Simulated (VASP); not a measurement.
# Sb7S in VASP: single point with PBE

Aim: the single point of Sb7S with PBE.

All numbers are computed with VASP 6.6.1; they aren't measurements. Logs are shortened: lines on timing, memory, paths and dates and some standing lists are left out, and cuts for length are marked.

**1. The cell of the first run**

The typed cell holds 8 atoms: a = 8.028 Å, b = 8.028 Å, c = 3.480 Å, α = 90.00°, β = 90.00°, γ = 90.00°.

The cell was generated, and may not be a known phase.

**2. Single point, PBE**

The input, INCAR:

```
ALGO = Normal ; EDIFF = 1E-6
ENCUT = 500 ; GGA = PE
GGA_COMPAT = F ; ISIF = 2
ISMEAR = 0 ; LASPH = T
LCHARG = F ; LREAL = F
LWAVE = F ; NBANDS = 30
NELM = 120 ; PREC = Accurate
SIGMA = 0.2
```

The input, KPOINTS:

```
k-points
0
Gamma
  3 3 4
```

The input, POSCAR:

```
Sb7S
1.0
    8.0276544574      0.0000000000      0.0000000000
    0.0000000000      8.0276544574      0.0000000000
    0.0000000000      0.0000000000      3.4804057190
Sb S
7 1
Direct
    0.0000000000      0.5000000000      0.5000000000
    0.5000000000      0.0000000000      0.5000000000
    0.2386730047      0.2385883334      0.0000000000
    0.7613269953      0.7614116666      0.0000000000
    0.7614116666      0.2386730047      0.0000000000
    0.2385883334      0.7613269953      0.0000000000
    0.5000000000      0.5000000000      0.0000000000
    0.0000000000      0.0000000000      0.0000000000
```

Potentials or basis: VASP PAW PBE potentials, release 64 (Sb, S).

Command:

```sh
cat potpaw_PBE.64/Sb/POTCAR potpaw_PBE.64/S/POTCAR > POTCAR
mpirun -np 1 vasp_std > vasp.out
```

OUTCAR:

```text
EDIFF = 1E-6
   ENCUT = 500
   GGA = PE
   ISIF = 2
   ISMEAR = 0
   LASPH = T
   LREAL = F
   NELM = 120
   PREC = Accurate

 ion  position               nearest neighbor table
   1  0.000  0.500  0.500-   5 3.33   6 3.33   5 3.33   6 3.33   3 3.33   4 3.33   3 3.33   4 3.33

   2  0.500  0.000  0.500-   3 3.33   4 3.33   3 3.33   4 3.33   5 3.33   6 3.33   5 3.33   6 3.33

   3  0.239  0.239  0.000-   8 2.71   7 2.97   2 3.33   2 3.33   1 3.33   1 3.33
   4  0.761  0.761  0.000-   8 2.71   7 2.97   2 3.33   2 3.33   1 3.33   1 3.33
   5  0.761  0.239  0.000-   8 2.71   7 2.97   1 3.33   1 3.33   2 3.33   2 3.33
   6  0.239  0.761  0.000-   8 2.71   7 2.97   1 3.33   1 3.33   2 3.33   2 3.33
   7  0.500  0.500  0.000-   3 2.97   4 2.97   5 2.97   6 2.97
   8  0.000  0.000  0.000-   3 2.71   4 2.71   5 2.71   6 2.71

  LATTYP: Found a simple tetragonal cell.
 ALAT       =     8.0276544574
 C/A-ratio  =     0.4335520092

  Lattice vectors:

 A1 = (   8.0276544574,   0.0000000000,   0.0000000000)
 A2 = (   0.0000000000,   8.0276544574,   0.0000000000)
 A3 = (   0.0000000000,   0.0000000000,   3.4804057190)

Analysis of symmetry for initial positions (statically):
=====================================================================
 Subroutine PRICEL returns:
 Original cell was already a primitive cell.

 Routine SETGRP: Setting up the symmetry group for a
 simple tetragonal supercell.

 Subroutine GETGRP returns: Found  8 space group operations
 (whereof  8 operations were pure point group operations)
 out of a pool of 16 trial point group operations.

The static configuration has the point symmetry C_4h.

Analysis of symmetry for dynamics (positions and initial velocities):
=====================================================================
 Subroutine PRICEL returns:
 Original cell was already a primitive cell.

 Routine SETGRP: Setting up the symmetry group for a
 simple tetragonal supercell.

 Subroutine GETGRP returns: Found  8 space group operations
 (whereof  8 operations were pure point group operations)
 out of a pool of 16 trial point group operations.

The dynamic configuration has the point symmetry C_4h.

 Subroutine INISYM returns: Found  8 space group operations
 (whereof  8 operations are pure point group operations),
 and found     1 'primitive' translations

----------------------------------------------------------------------------------------

                                     Primitive cell

  volume of cell :     224.2886

  direct lattice vectors                    reciprocal lattice vectors
     8.027654457  0.000000000  0.000000000     0.124569388  0.000000000  0.000000000
     0.000000000  8.027654457  0.000000000     0.000000000  0.124569388  0.000000000
     0.000000000  0.000000000  3.480405719     0.000000000  0.000000000  0.287322824

  length of vectors
     8.027654457  8.027654457  3.480405719     0.124569388  0.124569388  0.287322824

  position of ions in fractional coordinates (direct lattice)
     0.000000000  0.500000000  0.500000000
     0.500000000  0.000000000  0.500000000
     0.238673005  0.238588333  0.000000000
     0.761326995  0.761411667  0.000000000
     0.761411667  0.238673005  0.000000000
     0.238588333  0.761326995  0.000000000
     0.500000000  0.500000000  0.000000000
     0.000000000  0.000000000  0.000000000

  ion indices of the primitive-cell ions
   primitive index   ion index
                 1           1
                 2           2
                 3           3
                 4           4
                 5           5
                 6           6
                 7           7
                 8           8

----------------------------------------------------------------------------------------

 KPOINTS: k-points

Automatic generation of k-mesh.
 Grid dimensions read from file:
 generate k-points for:    3    3    4

 Generating k-lattice:

  Cartesian coordinates                     Fractional coordinates (reciprocal lattice)
     0.041523129  0.000000000  0.000000000     0.333333333  0.000000000  0.000000000
     0.000000000  0.041523129  0.000000000     0.000000000  0.333333333  0.000000000
     0.000000000  0.000000000  0.071830706     0.000000000  0.000000000  0.250000000

  Length of vectors
     0.041523129  0.041523129  0.071830706

  Shift w.r.t. Gamma in fractional coordinates (k-lattice)
     0.000000000  0.000000000  0.000000000

 Subroutine IBZKPT returns following result:
 ===========================================

 Found      9 irreducible k-points:

 Following reciprocal coordinates:
            Coordinates               Weight
  0.000000  0.000000  0.000000      1.000000
  0.333333  0.000000  0.000000      4.000000
  0.333333  0.333333  0.000000      4.000000
  0.000000  0.000000  0.250000      2.000000
  0.333333  0.000000  0.250000      8.000000
  0.333333  0.333333  0.250000      8.000000
  0.000000  0.000000  0.500000      1.000000
  0.333333  0.000000  0.500000      4.000000
  0.333333  0.333333  0.500000      4.000000
   k-points           NKPTS =      9   k-points in BZ     NKDIM =      9   number of bands    NBANDS=     30
   number of dos      NEDOS =    301   number of ions     NIONS =      8
   total plane-waves  NPLWV = 100800
   dimension x,y,z NGX =    60 NGY =   60 NGZ =   28
   dimension x,y,z NGXF=   120 NGYF=  120 NGZF=   56
   ions per type =               7   1
   NGX,Y,Z   is equivalent  to a cutoff of  12.43, 12.43, 13.37 a.u.
   NGXF,Y,Z  is equivalent  to a cutoff of  24.85, 24.85, 26.75 a.u.
 SYSTEM =  unknown system
   PREC   = accura    normal or accurate (medium, high low for compatibility)
   ISTART =      0    job   : 0-new  1-cont  2-samecut
   ICHARG =      2    charge: 1-file 2-atom 10-const
   ISPIN  =      1    spin polarized calculation?
   LNONCOLLINEAR =      F non collinear calculations
   LSORBIT =      F    spin-orbit coupling
   LASPH  =      T    aspherical Exc in radial PAW
   ENCUT  =  500.0 eV  36.75 Ry    6.06 a.u.  14.64 14.64  6.35*2*pi/ulx,y,z
   NELM   =    120;   NELMIN=  2; NELMDL= -5     # of ELM steps
   EDIFF  = 0.1E-05   stopping-criterion for ELM
   LREAL  =      F    real-space projection
   EDIFFG = 0.1E-04   stopping-criterion for IOM
   NSW    =      0    number of steps for IOM
   IBRION =     -1    ionic relax: 0-MD 1-quasi-New 2-CG
   NFREE  =      0    steps in history (QN), initial steepest desc. (CG)
   ISIF   =      2    stress and relaxation
   ISYM   =      2    0-nonsym 1-usesym 2-fastsym
   POTIM  = 0.5000    time-step for ionic-motion
   TEBEG  =    0.0;   TEEND  =   0.0 temperature during run
   PSTRESS=    0.0 pullay stress
   NELECT =      41.0000    total number of electrons
   NUPDOWN=      -1.0000    fix difference up-down
   EMIN   =  10.00;   EMAX   =-10.00  energy-range for DOS
   EFERMI =   0.00;   METHOD = LEGACY
   ISMEAR =     0;   SIGMA  =   0.20  broadening in eV -4-tet -1-fermi 0-gaus
   EFERMI_NEDOS =   21; number of points for ismear=-14 and -15
   IALGO  =     38    algorithm
   IMIX   =      4    mixing-type and parameters
     AMIX     =   0.40;   BMIX     =  1.00
     AMIX_MAG =   1.60;   BMIX_MAG =  1.00
  volume/ion in A,a.u.               =      28.04       189.20
  Fermi-wavevector in a.u.,A,eV,Ry     =   0.929110  1.755763 11.745162  0.863245
  Thomas-Fermi vector in A             =   2.055358
   LORBIT       =      0    0 simple, 1 ext, 2 COOP (PROOUT), +10 PAW based schemes
   GGA     = PE    functional components
   LHFCALC =     F    Hartree Fock is set to
   AEXX    =    0.0000 exact exchange contribution
   IVDW    =     0    specifies the selected vdW correction
   LEPSILON=     F    determine dielectric tensor
   LRPA    =     F    only Hartree local field effects (RPA)
 non-spin polarized calculation
 Gauss-broadening in eV      SIGMA  =   0.20
  energy-cutoff  :      500.00
  volume of cell :      224.29
 maximum number of plane-waves:      5764
 NGX is ok and might be reduce to    60

 number of electron      41.0000002 magnetization

 Free energy of the ion-electron system (eV)
  ---------------------------------------------------
  ext. energy  EPLUGINS =         0.00000000
  ---------------------------------------------------
  free energy    TOTEN  =       -31.60618906 eV

  energy without entropy =      -31.50158402  energy(sigma->0) =      -31.55388654

 E-fermi :   7.0354     XC(G=0):  -9.7822

 val. band max:        7.0320801405   @ k =   0.0000   0.0000   0.0000
 cond. band min:       7.0430051902   @ k =   0.0000   0.0000   0.0000
 fundamental gap:      0.0109250497
 Fermi energy:         7.0354032042

 k-point     1 :       0.0000    0.0000    0.0000
  band No.  band energies     occupation
      1      -6.5149      2.00000
      2      -4.5035      2.00000
      3      -3.2307      2.00000
      4      -3.2307      2.00000
      5      -3.1565      2.00000
      6      -2.3380      2.00000
[... 22 lines left out ...]
     29      11.4799      0.00000
     30      11.4855      0.00000

 k-point     2 :       0.3333    0.0000    0.0000
  band No.  band energies     occupation
      1      -6.4607      2.00000
      2      -4.6717      2.00000
      3      -3.7508      2.00000
      4      -3.0366      2.00000
      5      -2.6167      2.00000
      6      -2.4479      2.00000
[... 22 lines left out ...]
     29      10.7760      0.00000
     30      11.1076      0.00000

 k-point     3 :       0.3333    0.3333    0.0000
  band No.  band energies     occupation
      1      -6.4174      2.00000
      2      -4.5357      2.00000
      3      -4.1491      2.00000
      4      -3.5588      2.00000
      5      -2.3876      2.00000
      6      -1.5920      2.00000
[... 187 lines left out ...]
     29       9.7230      0.00000
     30      10.2266      0.00000

 k-point     9 :       0.3333    0.3333    0.5000
  band No.  band energies     occupation
      1      -5.8405      2.00000
      2      -2.8181      2.00000
      3      -1.9292      2.00000
      4      -1.5925      2.00000
      5      -1.4904      2.00000
      6      -1.3786      2.00000
[... 22 lines left out ...]
     29       9.8375      0.00000
     30       9.8777      0.00000

------------------------ aborting loop because EDIFF is reached ----------------------------------------

  FORCE on cell =-STRESS in cart. coord.  units (eV):
  Direction    XX          YY          ZZ          XY          YZ          ZX
  --------------------------------------------------------------------------------------
  -------------------------------------------------------------------------------------
  Total       -0.3588565     -0.3588565     -0.7504869      0.0000000     -0.0000000      0.0000000
  in kB       -2.5634462     -2.5634462     -5.3610080      0.0000000     -0.0000000      0.0000000
  external PRESSURE =      -3.4959668 kB  Pullay stress =       0.0000000 kB

 VOLUME and BASIS-vectors are now :
 -----------------------------------------------------------------------------
  energy-cutoff  :      500.00
  volume of cell :      224.29
      direct lattice vectors                 reciprocal lattice vectors
     8.027654457  0.000000000  0.000000000     0.124569388  0.000000000  0.000000000
     0.000000000  8.027654457  0.000000000     0.000000000  0.124569388  0.000000000
     0.000000000  0.000000000  3.480405719     0.000000000  0.000000000  0.287322824

 POSITION                                       TOTAL-FORCE (eV/Angst)
 -----------------------------------------------------------------------------------
      0.00000      4.01383      1.74020         0.000000      0.000000      0.000000
      4.01383      0.00000      1.74020         0.000000      0.000000      0.000000
      1.91598      1.91530      0.00000         0.006072      0.007417      0.000000
      6.11167      6.11235      0.00000        -0.006072     -0.007417     -0.000000
      6.11235      1.91598      0.00000        -0.007417      0.006072      0.000000
      1.91530      6.11167      0.00000         0.007417     -0.006072      0.000000
      4.01383      4.01383      0.00000         0.000000      0.000000      0.000000
      0.00000      0.00000      0.00000         0.000000      0.000000      0.000000
 -----------------------------------------------------------------------------------
    total drift:                                0.000000      0.000000     -0.000000

  FREE ENERGIE OF THE ION-ELECTRON SYSTEM (eV)
  ---------------------------------------------------
  free  energy   TOTEN  =       -31.6061890561 eV

  energy  without entropy=      -31.5015840206  energy(sigma->0) =      -31.55388654
```

It took 50 s on 1 thread of Intel Xeon (Emerald Rapids), shared host; peak memory 0.31 GiB.

Results:

| Item | Value |
| --- | --- |
| Free energy | -31.6062 eV |
| Pressure | -0.3 GPa |
| Largest force | 0.010 eV/Å |
| Band gap on the k mesh | zero (an odd number of electrons rules out a gap without spin polarisation) |

Forces in eV/Å, atoms in the order of the input:
```
Sb   0.000  0.000  0.000
Sb   0.000  0.000  0.000
Sb   0.006  0.007  0.000
Sb  -0.006 -0.007  0.000
Sb  -0.007  0.006  0.000
Sb   0.007 -0.006  0.000
Sb   0.000  0.000  0.000
S    0.000  0.000  0.000
```

Caveat: the k points lie up to 0.45 Å⁻¹ apart, too coarse for converged energies and pressures of a metal; spin-orbit coupling is left out, which moves the levels of the heavy elements; an odd number of electrons without spin polarisation forces a metal; a magnetic or distorted state may lie lower.
